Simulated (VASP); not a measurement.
# Br (Fm-3m) in VASP: notebook, part 2 of 2

VASP 6.6.1.

**4. Electric field gradients, PBE (volume scaled by 0.975)**

The input, INCAR:

```
PREC     = Accurate       # precision mode
ENCUT    = 520            # plane-wave cutoff, eV
EDIFF    = 1E-8           # SCF threshold, eV
ISMEAR   = -1             # smearing method
SIGMA    = 0.03           # smearing width, eV
LREAL    = False          # projectors in reciprocal space
LASPH    = True           # aspherical terms in the spheres
NELM     = 60             # most SCF steps
ALGO     = Normal         # electronic algorithm
ISIF     = 2              # what is computed and relaxed
LWAVE    = False          # write WAVECAR
LCHARG   = False          # write CHGCAR
GGA      = PE             # functional
LEFG     = True         
NBANDS   = 10             # bands
```

The input, KPOINTS:

```
regular mesh
0
Gamma
  16 16 16
```

The input, POSCAR:

```
Br
1.0
    0.0000000000      2.3418139904      2.3418139904
    2.3418139904      0.0000000000      2.3418139904
    2.3418139904      2.3418139904      0.0000000000
Br
1
Direct
    0.0000000000      0.0000000000      0.0000000000
```

Potentials or basis: VASP PAW PBE potentials, release 64 (Br).

Run with:

```console
$ cat potpaw_PBE.64/Br/POTCAR > POTCAR
$ mpirun -np 1 vasp_std > vasp.out
```

OUTCAR:

```text
PREC = Accurate
   ENCUT = 520
   EDIFF = 1E-8
   ISMEAR = -1
   LREAL = False
   LASPH = True
   NELM = 60
   ISIF = 2
   GGA = PE

 ion  position               nearest neighbor table
   1  0.000  0.000  0.000-

  LATTYP: Found a face centered cubic cell.
 ALAT       =     4.6836279808

  Lattice vectors:

 A1 = (   0.0000000000,   2.3418139904,   2.3418139904)
 A2 = (   2.3418139904,   0.0000000000,   2.3418139904)
[... 518 lines left out ...]
    total drift:                                0.000000      0.000000      0.000000

  FREE ENERGIE OF THE ION-ELECTRON SYSTEM (eV)
  ---------------------------------------------------
  free  energy   TOTEN  =        -0.9788919866 eV

  energy  without entropy=       -0.9734625803  energy(sigma->0) =       -0.97617728

 Electric field gradients (V/A^2)
---------------------------------------------------------------------
 ion       V_xx      V_yy      V_zz      V_xy      V_xz      V_yz
---------------------------------------------------------------------
   1       0.000    -0.000    -0.000     0.000     0.000     0.000
---------------------------------------------------------------------

 Electric field gradients after diagonalization (V/A^2)
 (convention: |V_zz| > |V_xx| > |V_yy|)
----------------------------------------------------------------------
 ion       V_xx      V_yy      V_zz     asymmetry (V_yy - V_xx)/ V_zz
----------------------------------------------------------------------
   1      -0.000    -0.000     0.000       0.000
----------------------------------------------------------------------

           NMR quadrupolar parameters

 Cq : quadrupolar parameter    Cq=e*Q*V_zz/h
 eta: asymmetry parameters     (V_yy - V_xx)/ V_zz
 Q  : nuclear electric quadrupole moment in mb (millibarn)
----------------------------------------------------------------------
 ion       Cq(MHz)       eta       Q (mb)
----------------------------------------------------------------------
   1       0.000       0.000       1.000
----------------------------------------------------------------------
```

OSZICAR:

```text
N       E                     dE             d eps       ncg     rms          rms(c)
DAV:   1     0.203132965186E+02    0.20313E+02   -0.29397E+03  2916   0.544E+02
DAV:   2    -0.190537390624E+00   -0.20504E+02   -0.20026E+02  3808   0.967E+01
DAV:   3    -0.976479422910E+00   -0.78594E+00   -0.76300E+00  3492   0.170E+01
DAV:   4    -0.978946944471E+00   -0.24675E-02   -0.24669E-02  3518   0.114E+00
DAV:   5    -0.978953131092E+00   -0.61866E-05   -0.61864E-05  3436   0.572E-02    0.370E+00
DAV:   6    -0.978649679795E+00    0.30345E-03   -0.13204E-03  3274   0.198E-01    0.226E+00
DAV:   7    -0.978915273257E+00   -0.26559E-03   -0.20938E-03  3250   0.263E-01    0.591E-02
DAV:   8    -0.978890592094E+00    0.24681E-04   -0.12777E-04  3246   0.537E-02    0.760E-03
DAV:   9    -0.978891614029E+00   -0.10219E-05   -0.24537E-06  3456   0.116E-02    0.298E-03
DAV:  10    -0.978891923466E+00   -0.30944E-06   -0.45184E-07  3282   0.466E-03    0.167E-03
DAV:  11    -0.978891970836E+00   -0.47370E-07   -0.10700E-07  3318   0.207E-03    0.352E-04
DAV:  12    -0.978891987047E+00   -0.16211E-07   -0.20937E-09  2082   0.327E-04    0.180E-04
DAV:  13    -0.978891986567E+00    0.48050E-09   -0.51069E-10  1658   0.117E-04
   1 F= -.97889199E+00 E0= -.97617728E+00  d E =-.542941E-02
```

stdout:

```text
POSCAR found type information on POSCAR Br
 POSCAR found :  1 types and       1 ions
 scaLAPACK will be used
 LDA part: xc-table for (Slater+PW92), standard interpolation
 POSCAR, INCAR and KPOINTS ok, starting setup
 FFT: planning ... GRIDC
 FFT: planning ... GRID_SOFT
 FFT: planning ... GRID
 WAVECAR not read
 entering main loop
ion   1
```

Run time: 24 s. Hardware: 1 thread of Intel Xeon Platinum 8488C (Sapphire Rapids), shared host; peak memory 0.17 GiB.

What came out:

- Free energy: -0.9789 eV
- Pressure: 0.7 GPa

Caveat: the cell differs from its parent crystal (volume scaled by 0.975); without QUAD_EFG the Cq values of the log hold for a quadrupole moment of 1 mb, not for the nuclei; an odd number of electrons without spin polarisation forces a metal; a magnetic or distorted state may lie lower.

**5. Electric field gradients, PBE**

This run uses another cell than the first one, of 26.34 Å³/atom, 1.053 times its volume.

The input, INCAR:

```
ALGO     = Normal         # electronic algorithm
EDIFF    = 1E-8           # SCF threshold, eV
ENCUT    = 520            # plane-wave cutoff, eV
GGA      = PE             # functional
ISIF     = 2              # what is computed and relaxed
ISMEAR   = -1             # smearing method
LASPH    = T              # aspherical terms in the spheres
LCHARG   = F              # write CHGCAR
LEFG     = T            
LREAL    = F              # projectors in reciprocal space
LWAVE    = F              # write WAVECAR
NBANDS   = 10             # bands
NELM     = 100            # most SCF steps
PREC     = Accurate       # precision mode
SIGMA    = 0.03           # smearing width, eV
```

The input, KPOINTS:

```
k-points
0
Gamma
  16 16 16
```

The input, POSCAR:

```
Br
1.0
    0.0000000000      2.3616608179      2.3616608179
    2.3616608179      0.0000000000      2.3616608179
    2.3616608179      2.3616608179      0.0000000000
Br
1
Direct
    0.0000000000      0.0000000000      0.0000000000
```

Potentials or basis: VASP PAW PBE potentials, release 64 (Br).

Run with:

```console
$ cat potpaw_PBE.64/Br/POTCAR > POTCAR
$ mpirun -np 1 vasp_std > vasp.out
```

OUTCAR:

```text
EDIFF = 1E-8
   ENCUT = 520
   GGA = PE
   ISIF = 2
   ISMEAR = -1
   LASPH = T
   LREAL = F
   NELM = 100
   PREC = Accurate

 ion  position               nearest neighbor table
   1  0.000  0.000  0.000-

  LATTYP: Found a face centered cubic cell.
 ALAT       =     4.7233216358

  Lattice vectors:

 A1 = (   0.0000000000,   2.3616608179,   2.3616608179)
 A2 = (   2.3616608179,   0.0000000000,   2.3616608179)
 A3 = (   2.3616608179,   2.3616608179,   0.0000000000)

Analysis of symmetry for initial positions (statically):
=====================================================================
 Subroutine PRICEL returns:
 Original cell was already a primitive cell.

 Routine SETGRP: Setting up the symmetry group for a
 face centered cubic supercell.

 Subroutine GETGRP returns: Found 48 space group operations
[... 492 lines left out ...]
  external PRESSURE =      -0.2054161 kB  Pullay stress =       0.0000000 kB

 VOLUME and BASIS-vectors are now :
 -----------------------------------------------------------------------------
  energy-cutoff  :      520.00
  volume of cell :       26.34
      direct lattice vectors                 reciprocal lattice vectors
     0.000000000  2.361660818  2.361660818    -0.211715415  0.211715415  0.211715415
     2.361660818  0.000000000  2.361660818     0.211715415 -0.211715415  0.211715415
     2.361660818  2.361660818  0.000000000     0.211715415  0.211715415 -0.211715415

 POSITION                                       TOTAL-FORCE (eV/Angst)
 -----------------------------------------------------------------------------------
      0.00000      0.00000      0.00000        -0.000000     -0.000000      0.000000
 -----------------------------------------------------------------------------------
    total drift:                                0.000000      0.000000      0.000000

  FREE ENERGIE OF THE ION-ELECTRON SYSTEM (eV)
  ---------------------------------------------------
  free  energy   TOTEN  =        -0.9803529350 eV

  energy  without entropy=       -0.9746717058  energy(sigma->0) =       -0.97751232

 Electric field gradients (V/A^2)
---------------------------------------------------------------------
 ion       V_xx      V_yy      V_zz      V_xy      V_xz      V_yz
---------------------------------------------------------------------
   1      -0.000    -0.000     0.000    -0.000    -0.000    -0.000
---------------------------------------------------------------------

 Electric field gradients after diagonalization (V/A^2)
 (convention: |V_zz| > |V_xx| > |V_yy|)
----------------------------------------------------------------------
 ion       V_xx      V_yy      V_zz     asymmetry (V_yy - V_xx)/ V_zz
----------------------------------------------------------------------
   1       0.000     0.000    -0.000       0.000
----------------------------------------------------------------------

           NMR quadrupolar parameters

 Cq : quadrupolar parameter    Cq=e*Q*V_zz/h
 eta: asymmetry parameters     (V_yy - V_xx)/ V_zz
 Q  : nuclear electric quadrupole moment in mb (millibarn)
----------------------------------------------------------------------
 ion       Cq(MHz)       eta       Q (mb)
----------------------------------------------------------------------
   1      -0.000       0.000       1.000
----------------------------------------------------------------------
```

Wall time 24 s (1 thread of Intel Xeon Platinum 8488C (Sapphire Rapids), shared host); peak memory 0.17 GiB.

What came out:

```
Free energy : -0.9804 eV
Pressure    : 0.0 GPa
```

Levels at points of the mesh, in eV from the Fermi level:
```tsv
k point	band 1	band 2	band 3	band 4	band 5	band 6	band 7	band 8	band 9
(0.00, 0.00, 0.00)	-15.27	0.87	0.87	0.87	8.00	12.55	12.55	12.55	16.68
(0.50, 0.00, 0.00)	-13.90	-4.51	0.23	0.23	8.37	11.92	11.92	14.61	18.22
(0.50, 0.50, 0.00)	-13.43	-4.01	-1.07	-1.07	6.65	7.84	18.58	20.35	21.12
```

Caveat: without QUAD_EFG the Cq values of the log hold for a quadrupole moment of 1 mb, not for the nuclei; an odd number of electrons without spin polarisation forces a metal; a magnetic or distorted state may lie lower.

**6. Electric field gradients, PBE (volume scaled by 1.025)**

The input, INCAR:

```
SYSTEM = Br
  ALGO = Normal
  EDIFF = 1E-8
  ENCUT = 520
  GGA = PE
  ISIF = 2
  ISMEAR = -1
  LASPH = .TRUE.
  LCHARG = .FALSE.
  LEFG = .TRUE.
  LREAL = .FALSE.
  LWAVE = .FALSE.
  NBANDS = 10
  NELM = 100
  PREC = Accurate
  SIGMA = 0.03
```

The input, KPOINTS:

```
k-points
0
G
  16 16 16
  0 0 0
```

The input, POSCAR:

```
Br
1.0
    0.0000000000      2.3811795611      2.3811795611
    2.3811795611      0.0000000000      2.3811795611
    2.3811795611      2.3811795611      0.0000000000
Br
1
Direct
    0.0000000000      0.0000000000      0.0000000000
```

Potentials or basis: VASP PAW PBE potentials, release 64 (Br).

Run with:

```console
$ cat potpaw_PBE.64/Br/POTCAR > POTCAR
$ mpirun -np 1 vasp_std > vasp.out
```

OUTCAR:

```text
SYSTEM = Br
   EDIFF = 1E-8
   ENCUT = 520
   GGA = PE
   ISIF = 2
   ISMEAR = -1
   LASPH = .TRUE.
   LREAL = .FALSE.
   NELM = 100
   PREC = Accurate

 ion  position               nearest neighbor table
   1  0.000  0.000  0.000-

  LATTYP: Found a face centered cubic cell.
 ALAT       =     4.7623591222

  Lattice vectors:

 A1 = (   0.0000000000,   2.3811795611,   2.3811795611)
 A2 = (   2.3811795611,   0.0000000000,   2.3811795611)
 A3 = (   2.3811795611,   2.3811795611,   0.0000000000)

Analysis of symmetry for initial positions (statically):
=====================================================================
 Subroutine PRICEL returns:
 Original cell was already a primitive cell.

 Routine SETGRP: Setting up the symmetry group for a
 face centered cubic supercell.

[... 493 lines left out ...]
  external PRESSURE =      -6.6978356 kB  Pullay stress =       0.0000000 kB

 VOLUME and BASIS-vectors are now :
 -----------------------------------------------------------------------------
  energy-cutoff  :      520.00
  volume of cell :       27.00
      direct lattice vectors                 reciprocal lattice vectors
     0.000000000  2.381179561  2.381179561    -0.209979965  0.209979965  0.209979965
     2.381179561  0.000000000  2.381179561     0.209979965 -0.209979965  0.209979965
     2.381179561  2.381179561  0.000000000     0.209979965  0.209979965 -0.209979965

 POSITION                                       TOTAL-FORCE (eV/Angst)
 -----------------------------------------------------------------------------------
      0.00000      0.00000      0.00000         0.000000      0.000000      0.000000
 -----------------------------------------------------------------------------------
    total drift:                                0.000000      0.000000      0.000000

  FREE ENERGIE OF THE ION-ELECTRON SYSTEM (eV)
  ---------------------------------------------------
  free  energy   TOTEN  =        -0.9789184026 eV

  energy  without entropy=       -0.9729871515  energy(sigma->0) =       -0.97595278

 Electric field gradients (V/A^2)
---------------------------------------------------------------------
 ion       V_xx      V_yy      V_zz      V_xy      V_xz      V_yz
---------------------------------------------------------------------
   1      -0.000     0.000     0.000    -0.000    -0.000    -0.000
---------------------------------------------------------------------

 Electric field gradients after diagonalization (V/A^2)
 (convention: |V_zz| > |V_xx| > |V_yy|)
----------------------------------------------------------------------
 ion       V_xx      V_yy      V_zz     asymmetry (V_yy - V_xx)/ V_zz
----------------------------------------------------------------------
   1       0.000     0.000    -0.001       0.000
----------------------------------------------------------------------

           NMR quadrupolar parameters

 Cq : quadrupolar parameter    Cq=e*Q*V_zz/h
 eta: asymmetry parameters     (V_yy - V_xx)/ V_zz
 Q  : nuclear electric quadrupole moment in mb (millibarn)
----------------------------------------------------------------------
 ion       Cq(MHz)       eta       Q (mb)
----------------------------------------------------------------------
   1      -0.000       0.000       1.000
----------------------------------------------------------------------
```

OSZICAR:

```text
N       E                     dE             d eps       ncg     rms          rms(c)
DAV:   1     0.203222587316E+02    0.20322E+02   -0.29237E+03  2916   0.540E+02
DAV:   2    -0.207175453309E+00   -0.20529E+02   -0.20125E+02  3824   0.949E+01
DAV:   3    -0.976980939322E+00   -0.76981E+00   -0.74148E+00  3510   0.169E+01
DAV:   4    -0.979417436737E+00   -0.24365E-02   -0.24360E-02  3438   0.116E+00
DAV:   5    -0.979423985753E+00   -0.65490E-05   -0.65490E-05  3464   0.602E-02    0.324E+00
DAV:   6    -0.978761432688E+00    0.66255E-03   -0.17832E-03  3294   0.222E-01    0.199E+00
DAV:   7    -0.978952305631E+00   -0.19087E-03   -0.27134E-03  3244   0.287E-01    0.719E-02
DAV:   8    -0.978916948897E+00    0.35357E-04   -0.18048E-04  3260   0.623E-02    0.800E-03
DAV:   9    -0.978917988275E+00   -0.10394E-05   -0.30687E-06  3410   0.131E-02    0.305E-03
DAV:  10    -0.978918323994E+00   -0.33572E-06   -0.48733E-07  3406   0.486E-03    0.158E-03
DAV:  11    -0.978918384496E+00   -0.60502E-07   -0.12118E-07  3420   0.216E-03    0.378E-04
DAV:  12    -0.978918402417E+00   -0.17921E-07   -0.21917E-09  2098   0.334E-04    0.179E-04
DAV:  13    -0.978918402572E+00   -0.15501E-09   -0.60052E-10  1682   0.125E-04
   1 F= -.97891840E+00 E0= -.97595278E+00  d E =-.593125E-02
```

stdout:

```text
POSCAR found type information on POSCAR Br
 POSCAR found :  1 types and       1 ions
 scaLAPACK will be used
 LDA part: xc-table for (Slater+PW92), standard interpolation
 POSCAR, INCAR and KPOINTS ok, starting setup
 FFT: planning ... GRIDC
 FFT: planning ... GRID_SOFT
 FFT: planning ... GRID
 WAVECAR not read
 entering main loop
ion   1
```

It took 24 s on 1 thread of Intel Xeon Platinum 8488C (Sapphire Rapids), shared host; peak memory 0.17 GiB.

Results:

```
Free energy : -0.9789 eV
Pressure    : -0.7 GPa
```

Levels at points of the mesh, in eV from the Fermi level:
| k point | band 2 | band 3 | band 4 | band 5 | band 6 | band 7 |
| --- | --- | --- | --- | --- | --- | --- |
| (0.00, 0.00, 0.00) | 0.83 | 0.83 | 0.83 | 7.87 | 12.54 | 12.54 |
| (0.50, 0.00, 0.00) | -4.33 | 0.22 | 0.22 | 8.37 | 11.92 | 11.92 |
| (0.50, 0.50, 0.00) | -3.86 | -1.02 | -1.02 | 6.74 | 7.93 | 18.28 |

Caveat: the cell differs from its parent crystal (volume scaled by 1.025); without QUAD_EFG the Cq values of the log hold for a quadrupole moment of 1 mb, not for the nuclei; an odd number of electrons without spin polarisation forces a metal; a magnetic or distorted state may lie lower.

**7. Summary**

| cell | gap on the mesh (eV) | pressure (GPa) |
| --- | --- | --- |
| a = 3.283 Å, angles 60.0°, 1 atom | none | 1.6 |
| a = 3.312 Å, angles 60.0°, 1 atom | none | 0.7 |
| a = 3.340 Å, angles 60.0°, 1 atom | none | 0.0 |
| a = 3.367 Å, angles 60.0°, 1 atom | none | -0.7 |

Alike in all rows: task electric field gradients; level PBE; potentials or basis VASP PAW PBE potentials, release 64 (Br); no spin polarisation; k mesh 16 × 16 × 16; cutoff (eV) 520; smearing fermi-dirac 0.03 eV.

Caveats: an odd number of electrons without spin polarisation forces a metal; a magnetic or distorted state may lie lower.

Total energies depend on the potentials used, so only differences within one code and one set of settings carry meaning.
